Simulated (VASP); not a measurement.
# AlN (P6_3mc) in VASP: notebook

AlN is run at these levels: LDA; tasks: single point.

Program: VASP 6.6.1. These are calculated values, not measurements. Logs are shortened: lines on timing, memory, paths and dates and some standing lists are left out, and cuts for length are marked.

## (1) The cell of the first run

Symmetry: P6_3mc, No. 186, hexagonal system. The conventional cell has a = 3.146 Å, b = 3.146 Å, c = 5.051 Å, α = 90.00°, β = 90.00°, γ = 120.00°. Al (site symmetry 3m) has 4 N at 1.91 to 1.93 Å within 2.5 Å. Within 2.5 Å of N (site symmetry 3m) lie 4 Al at 1.91 to 1.93 Å.

## (2) Single point, LDA (10.82 Å³/atom)

INCAR

```
SYSTEM = AlN
  PREC = Accurate
  ENCUT = 600
  EDIFF = 1E-6
  ISMEAR = 0
  SIGMA = 0.02
  LREAL = .FALSE.
  LASPH = .TRUE.
  NELM = 120
  ALGO = Normal
  ISIF = 2
  LWAVE = .FALSE.
  LCHARG = .FALSE.
  GGA = CA
  NBANDS = 16
  GGA_COMPAT = .FALSE.
```

KPOINTS

```
Automatic mesh
0
G
  9 9 6
  0 0 0
```

POSCAR

```
AlN
1.0
    3.1459528440      0.0000000000      0.0000000000
   -1.5729764220      2.7244750820      0.0000000000
    0.0000000000      0.0000000000      5.0511131721
Al N
2 2
Direct
    0.3333333333      0.6666666667     -0.0006186206
    0.6666666667      0.3333333333      0.4993813794
    0.3333333333      0.6666666667      0.3806186206
    0.6666666667      0.3333333333      0.8806186206
```

Potentials or basis: VASP PAW LDA potentials, release 64 (Al, N).

Started as:

```
$ cat potpaw_LDA.64/Al/POTCAR potpaw_LDA.64/N/POTCAR > POTCAR
$ mpirun -np 1 vasp_std > vasp.out
```

OUTCAR:

```text
SYSTEM = AlN
   PREC = Accurate
   ENCUT = 600
   EDIFF = 1E-6
   ISMEAR = 0
   LREAL = .FALSE.
   LASPH = .TRUE.
   NELM = 120
   ISIF = 2
   GGA = CA

 ion  position               nearest neighbor table
   1  0.333  0.667  0.999-   4 1.91   4 1.91   4 1.91   3 1.93   2 3.11   2 3.11   2 3.11   2 3.11
                             2 3.11   2 3.11
   2  0.667  0.333  0.499-   3 1.91   3 1.91   3 1.91   4 1.93   1 3.11   1 3.11   1 3.11   1 3.11
                             1 3.11   1 3.11
   3  0.333  0.667  0.381-   2 1.91   2 1.91   2 1.91   1 1.93
   4  0.667  0.333  0.881-   1 1.91   1 1.91   1 1.91   2 1.93

  LATTYP: Found a hexagonal cell.
 ALAT       =     3.1459528440
 C/A-ratio  =     1.6055908726

  Lattice vectors:

 A1 = (   3.1459528440,   0.0000000000,   0.0000000000)
 A2 = (  -1.5729764220,   2.7244750820,   0.0000000000)
 A3 = (   0.0000000000,   0.0000000000,   5.0511131721)

Analysis of symmetry for initial positions (statically):
=====================================================================
 Subroutine PRICEL returns:
 Original cell was already a primitive cell.

 Routine SETGRP: Setting up the symmetry group for a
 hexagonal supercell.

 Subroutine GETGRP returns: Found 12 space group operations
 (whereof  6 operations were pure point group operations)
 out of a pool of 24 trial point group operations.

The static configuration has the point symmetry C_3v.
 The point group associated with its full space group is C_6v.

Analysis of symmetry for dynamics (positions and initial velocities):
=====================================================================
 Subroutine PRICEL returns:
 Original cell was already a primitive cell.

 Routine SETGRP: Setting up the symmetry group for a
 hexagonal supercell.

 Subroutine GETGRP returns: Found 12 space group operations
 (whereof  6 operations were pure point group operations)
 out of a pool of 24 trial point group operations.

The dynamic configuration has the point symmetry C_3v.
 The point group associated with its full space group is C_6v.

 Subroutine INISYM returns: Found 12 space group operations
 (whereof  6 operations are pure point group operations),
 and found     1 'primitive' translations

----------------------------------------------------------------------------------------

                                     Primitive cell

  volume of cell :      43.2934

  direct lattice vectors                    reciprocal lattice vectors
     3.145952844  0.000000000  0.000000000     0.317868719  0.183521590  0.000000000
    -1.572976422  2.724475082  0.000000000     0.000000000  0.367043181  0.000000000
     0.000000000  0.000000000  5.051113172     0.000000000  0.000000000  0.197976162

  length of vectors
     3.145952844  3.145952844  5.051113172     0.367043181  0.367043181  0.197976162

  position of ions in fractional coordinates (direct lattice)
     0.333333333  0.666666667  0.999381379
     0.666666667  0.333333333  0.499381379
     0.333333333  0.666666667  0.380618621
     0.666666667  0.333333333  0.880618621

  ion indices of the primitive-cell ions
   primitive index   ion index
                 1           1
                 2           2
                 3           3
                 4           4

----------------------------------------------------------------------------------------

 KPOINTS: Automatic mesh

Automatic generation of k-mesh.
 Grid dimensions read from file:
 generate k-points for:    9    9    6

 Generating k-lattice:

  Cartesian coordinates                     Fractional coordinates (reciprocal lattice)
     0.035318747  0.020391288  0.000000000     0.111111111  0.000000000  0.000000000
     0.000000000  0.040782576  0.000000000     0.000000000  0.111111111  0.000000000
     0.000000000  0.000000000  0.032996027     0.000000000  0.000000000  0.166666667

  Length of vectors
     0.040782576  0.040782576  0.032996027

  Shift w.r.t. Gamma in fractional coordinates (k-lattice)
     0.000000000  0.000000000  0.000000000

 Subroutine IBZKPT returns following result:
 ===========================================

 Found     48 irreducible k-points:

 Following reciprocal coordinates:
            Coordinates               Weight
  0.000000  0.000000  0.000000      1.000000
  0.111111 -0.000000  0.000000      6.000000
  0.222222 -0.000000  0.000000      6.000000
  0.333333 -0.000000  0.000000      6.000000
  0.444444 -0.000000  0.000000      6.000000
  0.111111  0.111111  0.000000      6.000000
[... 16 lines left out ...]
  0.333333  0.222222  0.166667     24.000000
  0.333333  0.333333  0.166667      4.000000
 [... further k-points ...]
   k-points           NKPTS =     48   k-points in BZ     NKDIM =     48   number of bands    NBANDS=     16
   number of dos      NEDOS =    301   number of ions     NIONS =      4
   total plane-waves  NPLWV =  31360
   dimension x,y,z NGX =    28 NGY =   28 NGZ =   40
   dimension x,y,z NGXF=    56 NGYF=   56 NGZF=   80
   ions per type =               2   2
   NGX,Y,Z   is equivalent  to a cutoff of  14.80, 14.80, 13.17 a.u.
   NGXF,Y,Z  is equivalent  to a cutoff of  29.59, 29.59, 26.33 a.u.
 SYSTEM =  AlN
   PREC   = accura    normal or accurate (medium, high low for compatibility)
   ISTART =      0    job   : 0-new  1-cont  2-samecut
   ICHARG =      2    charge: 1-file 2-atom 10-const
   ISPIN  =      1    spin polarized calculation?
   LNONCOLLINEAR =      F non collinear calculations
   LSORBIT =      F    spin-orbit coupling
   LASPH  =      T    aspherical Exc in radial PAW
   ENCUT  =  600.0 eV  44.10 Ry    6.64 a.u.   6.28  6.28 10.09*2*pi/ulx,y,z
   NELM   =    120;   NELMIN=  2; NELMDL= -5     # of ELM steps
   EDIFF  = 0.1E-05   stopping-criterion for ELM
   LREAL  =      F    real-space projection
   EDIFFG = 0.1E-04   stopping-criterion for IOM
   NSW    =      0    number of steps for IOM
   IBRION =     -1    ionic relax: 0-MD 1-quasi-New 2-CG
   NFREE  =      0    steps in history (QN), initial steepest desc. (CG)
   ISIF   =      2    stress and relaxation
   ISYM   =      2    0-nonsym 1-usesym 2-fastsym
   POTIM  = 0.5000    time-step for ionic-motion
   TEBEG  =    0.0;   TEEND  =   0.0 temperature during run
   PSTRESS=    0.0 pullay stress
   NELECT =      16.0000    total number of electrons
   NUPDOWN=      -1.0000    fix difference up-down
   EMIN   =  10.00;   EMAX   =-10.00  energy-range for DOS
   EFERMI =   0.00;   METHOD = LEGACY
   ISMEAR =     0;   SIGMA  =   0.02  broadening in eV -4-tet -1-fermi 0-gaus
   EFERMI_NEDOS =   21; number of points for ismear=-14 and -15
   IALGO  =     38    algorithm
   IMIX   =      4    mixing-type and parameters
     AMIX     =   0.40;   BMIX     =  1.00
     AMIX_MAG =   1.60;   BMIX_MAG =  1.00
  volume/ion in A,a.u.               =      10.82        73.04
  Fermi-wavevector in a.u.,A,eV,Ry     =   1.174828  2.220102 18.779029  1.380220
  Thomas-Fermi vector in A             =   2.311218
   LORBIT       =      0    0 simple, 1 ext, 2 COOP (PROOUT), +10 PAW based schemes
   GGA     = CA    functional components
   LHFCALC =     F    Hartree Fock is set to
   AEXX    =    0.0000 exact exchange contribution
   IVDW    =     0    specifies the selected vdW correction
   LEPSILON=     F    determine dielectric tensor
   LRPA    =     F    only Hartree local field effects (RPA)
 non-spin polarized calculation
 Gauss-broadening in eV      SIGMA  =   0.02
  energy-cutoff  :      600.00
  volume of cell :       43.29
 maximum number of plane-waves:      1466
 NGX is ok and might be reduce to    28

 number of electron      16.0000000 magnetization

 Free energy of the ion-electron system (eV)
  ---------------------------------------------------
  ext. energy  EPLUGINS =         0.00000000
  ---------------------------------------------------
  free energy    TOTEN  =       -32.76409525 eV

  energy without entropy =      -32.76409525  energy(sigma->0) =      -32.76409525

 E-fermi :   5.6994     XC(G=0): -11.0903

 val. band max:        5.5336030328   @ k =   0.0000   0.0000   0.0000
 cond. band min:       9.4619484652   @ k =   0.0000   0.0000   0.0000
 fundamental gap:      3.9283454325
 Fermi energy:         5.6993540803

 k-point     1 :       0.0000    0.0000    0.0000
  band No.  band energies     occupation
      1      -9.2660      2.00000
      2      -7.1678      2.00000
      3      -0.3487      2.00000
      4       4.7095      2.00000
      5       4.7095      2.00000
      6       5.3486      2.00000
[... 8 lines left out ...]
     15      18.1481      0.00000
     16      18.1481      0.00000

 k-point     2 :       0.1111   -0.0000    0.0000
  band No.  band energies     occupation
      1      -9.1121      2.00000
      2      -7.0804      2.00000
      3      -0.1660      2.00000
      4       4.0097      2.00000
      5       4.5157      2.00000
      6       4.6695      2.00000
[... 8 lines left out ...]
     15      18.0351      0.00000
     16      18.2068      0.00000

 k-point     3 :       0.2222   -0.0000    0.0000
  band No.  band energies     occupation
      1      -8.6752      2.00000
      2      -6.8606      2.00000
      3       0.3640      2.00000
      4       2.5293      2.00000
      5       3.4252      2.00000
      6       4.1159      2.00000
[... 8 lines left out ...]
     15      17.2158      0.00000
     16      18.0690      0.00000

 k-point     4 :       0.3333   -0.0000    0.0000
  band No.  band energies     occupation
      1      -8.0447      2.00000
      2      -6.6465      2.00000
      3       1.0851      2.00000
      4       1.2131      2.00000
      5       2.2610      2.00000
      6       3.7435      2.00000
[... 8 lines left out ...]
     15      17.1063      0.00000
     16      19.3885      0.00000
[... 324 lines left out ...]
 k-point    22 :       0.2222    0.2222    0.1667
  band No.  band energies     occupation
      1      -7.6440      2.00000
      2      -6.6576      2.00000
      3       1.0129      2.00000
      4       1.2721      2.00000
      5       2.4971      2.00000
      6       2.9193      2.00000
[... 8 lines left out ...]
     15      17.2766      0.00000
     16      19.9230      0.00000

 k-point    23 :       0.3333    0.2222    0.1667
  band No.  band energies     occupation
      1      -7.1314      2.00000
      2      -6.6452      2.00000
      3       0.6325      2.00000
      4       1.2793      2.00000
      5       2.0920      2.00000
      6       3.0863      2.00000
[... 8 lines left out ...]
     15      17.8787      0.00000
     16      19.7258      0.00000

 k-point    24 :       0.3333    0.3333    0.1667
  band No.  band energies     occupation
      1      -6.7947      2.00000
      2      -6.7947      2.00000
      3       0.9499      2.00000
      4       1.4060      2.00000
      5       1.4060      2.00000
      6       2.9080      2.00000
[... 8 lines left out ...]
     15      18.2210      0.00000
     16      19.9437      0.00000

 [... further k-points ...]

------------------------ aborting loop because EDIFF is reached ----------------------------------------

  FORCE on cell =-STRESS in cart. coord.  units (eV):
  Direction    XX          YY          ZZ          XY          YZ          ZX
  --------------------------------------------------------------------------------------
  -------------------------------------------------------------------------------------
  Total       -2.8611399     -2.8611399     -2.8676494      0.0000000      0.0000000     -0.0000000
  in kB     -105.8833144   -105.8833144   -106.1242148      0.0000000      0.0000000     -0.0000000
  external PRESSURE =    -105.9636145 kB  Pullay stress =       0.0000000 kB

 VOLUME and BASIS-vectors are now :
 -----------------------------------------------------------------------------
  energy-cutoff  :      600.00
  volume of cell :       43.29
      direct lattice vectors                 reciprocal lattice vectors
     3.145952844  0.000000000  0.000000000     0.317868719  0.183521590  0.000000000
    -1.572976422  2.724475082  0.000000000     0.000000000  0.367043181  0.000000000
     0.000000000  0.000000000  5.051113172     0.000000000  0.000000000  0.197976162

 POSITION                                       TOTAL-FORCE (eV/Angst)
 -----------------------------------------------------------------------------------
     -0.00000      1.81632      5.04799        -0.000000      0.000000      0.010099
      1.57298      0.90816      2.52243         0.000000     -0.000000      0.010099
     -0.00000      1.81632      1.92255        -0.000000      0.000000     -0.010099
      1.57298      0.90816      4.44810         0.000000      0.000000     -0.010099
 -----------------------------------------------------------------------------------
    total drift:                               -0.000000      0.000000      0.000347

  FREE ENERGIE OF THE ION-ELECTRON SYSTEM (eV)
  ---------------------------------------------------
  free  energy   TOTEN  =       -32.7640952468 eV

  energy  without entropy=      -32.7640952468  energy(sigma->0) =      -32.76409525
```

Run time: 23 s. Hardware: 1 thread of Intel Xeon (Emerald Rapids), shared host; peak memory 0.17 GiB.

Results:

```yaml
Free_energy: -32.7641 eV
Pressure: -10.6 GPa
Largest_force: 0.010 eV/Å
Band_gap_on_the_k_mesh: 3.93 eV
```

Forces in eV/Å, atoms in the order of the input:
```
Al   0.000  0.000  0.010
Al   0.000  0.000  0.010
N    0.000  0.000 -0.010
N    0.000  0.000 -0.010
```

Caveat: the cell stands under tension. A k mesh can miss the band edges.

## (3) Single point, LDA

This run uses another cell than the first one, of 10.45 Å³/atom.

INCAR

```
SYSTEM = AlN
ALGO = Normal
EDIFF = 1E-6
ENCUT = 600
GGA = CA
GGA_COMPAT = .FALSE.
ISIF = 2
ISMEAR = 0
LASPH = .TRUE.
LCHARG = .FALSE.
LREAL = .FALSE.
LWAVE = .FALSE.
NBANDS = 16
NELM = 120
PREC = Accurate
SIGMA = 0.1
```

KPOINTS

```
k-points
0
G
  6 6 4
  0 0 0
```

POSCAR

```
AlN
1.0
    3.1130000000      0.0000000000      0.0000000000
   -1.5565000000      2.6959370820      0.0000000000
    0.0000000000      0.0000000000      4.9810000000
Al N
2 2
Direct
    0.3333333333      0.6666666667      0.0000000000
    0.6666666667      0.3333333333      0.5000000000
    0.3333333333      0.6666666667      0.3800000000
    0.6666666667      0.3333333333      0.8800000000
```

Potentials or basis: VASP PAW LDA potentials, release 64 (Al, N).

Started as:

```
$ cat potpaw_LDA.64/Al/POTCAR potpaw_LDA.64/N/POTCAR > POTCAR
$ mpirun -np 1 vasp_std > vasp.out
```

Wall time 15 s (1 thread of Intel Xeon (Emerald Rapids), shared host); peak memory 0.15 GiB.

Results (log left out):

| Quantity | Value |
| --- | --- |
| Free energy | -32.8295 eV |
| Pressure | -4.2 GPa |
| Largest force | 0.121 eV/Å |
| Band gap on the k mesh | 4.25 eV |

Forces on the atoms (eV/Å):
```
Al   0.000  0.000 -0.121
Al   0.000  0.000 -0.121
N    0.000  0.000  0.121
N    0.000  0.000  0.121
```

Stress tensor (GPa, compression positive):
```
-4.77  0.00  0.00
 0.00 -4.77  0.00
 0.00  0.00 -3.09
```

Levels at points of the mesh, in eV from the valence-band top:
```
           k point  band 5  band 6  band 7  band 8  band 9  band 10  band 11  band 12
(0.00, 0.00, 0.00)   -0.84   -0.18   -0.18    0.00    4.25     6.55    10.48    10.96
(0.50, 0.00, 0.00)   -3.36   -2.08   -1.80   -0.66    5.67     5.69     8.10    10.16
(0.00, 0.00, 0.50)   -0.52   -0.52   -0.52   -0.52    6.42     6.42    10.16    10.16
(0.50, 0.00, 0.50)   -1.45   -1.45   -1.36   -1.36    5.21     5.21     9.11     9.11
```

Caveat: the cell stands under tension.

## (4) Single point, LDA (9.60 Å³/atom)

This run uses another cell than the first one, of 9.60 Å³/atom.

INCAR

```
ALGO = Normal
EDIFF = 1E-6
ENCUT = 600
GGA = CA
GGA_COMPAT = F
ISIF = 2
ISMEAR = 0
LASPH = T
LCHARG = T
LELF = T
LREAL = F
LVHAR = T
LWAVE = F
NBANDS = 16
NELM = 120
PREC = Accurate
SIGMA = 0.02
```

KPOINTS

```
k-points
0
Gamma
  9 9 6
```

POSCAR

```
AlN
1.0
    3.0309045225      0.0000000000      0.0000000000
   -1.5154522612      2.6248403129      0.0000000000
    0.0000000000      0.0000000000      4.8257963773
Al N
2 2
Direct
    0.3333333333      0.6666666667     -0.0017553579
    0.6666666667      0.3333333333      0.4982446421
    0.3333333333      0.6666666667      0.3817553579
    0.6666666667      0.3333333333      0.8817553579
```

Started as:

```
$ cat potpaw_LDA.64/Al/POTCAR potpaw_LDA.64/N/POTCAR > POTCAR
$ mpirun -np 1 vasp_std > vasp.out
```

Run time: 27 s. Hardware: 1 thread of Intel Xeon 8481C, shared host; peak memory 0.15 GiB.

Results (log left out):

```
Free energy            : -32.7230 eV
Pressure               : 15.4 GPa
Band gap on the k mesh : 4.91 eV (least direct gap 4.95 eV)
```

Stress tensor (GPa, compression positive):
```
15.42  0.00  0.00
 0.00 15.42  0.00
 0.00  0.00 15.33
```

Levels at points of the mesh, in eV from the valence-band top:
```csv
k point,band 5,band 6,band 7,band 8,band 9,band 10,band 11,band 12
"(0.00, 0.00, 0.00)",-0.99,-0.31,-0.31,0.00,4.95,7.19,11.17,11.45
"(0.00, 0.00, 0.50)",-0.66,-0.66,-0.66,-0.66,7.10,7.10,10.82,10.82
```

Caveat: the cell stands under pressure.

## (5) The runs side by side

| cell | k mesh | smearing | gap on the mesh (eV) | pressure (GPa) | largest force (eV/Å) |
| --- | --- | --- | --- | --- | --- |
| a = 3.146, b = 3.146, c = 5.051 Å, angles 90.0, 90.0, 120.0°, 4 atoms, atomic positions A | 9 × 9 × 6 | gaussian 0.02 eV | 3.93 | -10.6 | 0.01 |
| a = 3.113, b = 3.113, c = 4.981 Å, angles 90.0, 90.0, 120.0°, 4 atoms, atomic positions B | 6 × 6 × 4 | gaussian 0.1 eV | 4.25 | -4.2 | 0.12 |
| a = 3.031, b = 3.031, c = 4.826 Å, angles 90.0, 90.0, 120.0°, 4 atoms, atomic positions C | 9 × 9 × 6 | gaussian 0.02 eV | 4.91 | 15.4 | - |

Alike in all rows: task single point; level LDA; potentials or basis VASP PAW LDA potentials, release 64 (Al, N); no spin polarisation; cutoff (eV) 600.

Caveats: the cell stands under tension (at least some runs); the cell stands under pressure (at least some runs).

Absolute energies hang on the potentials; compare differences alone.
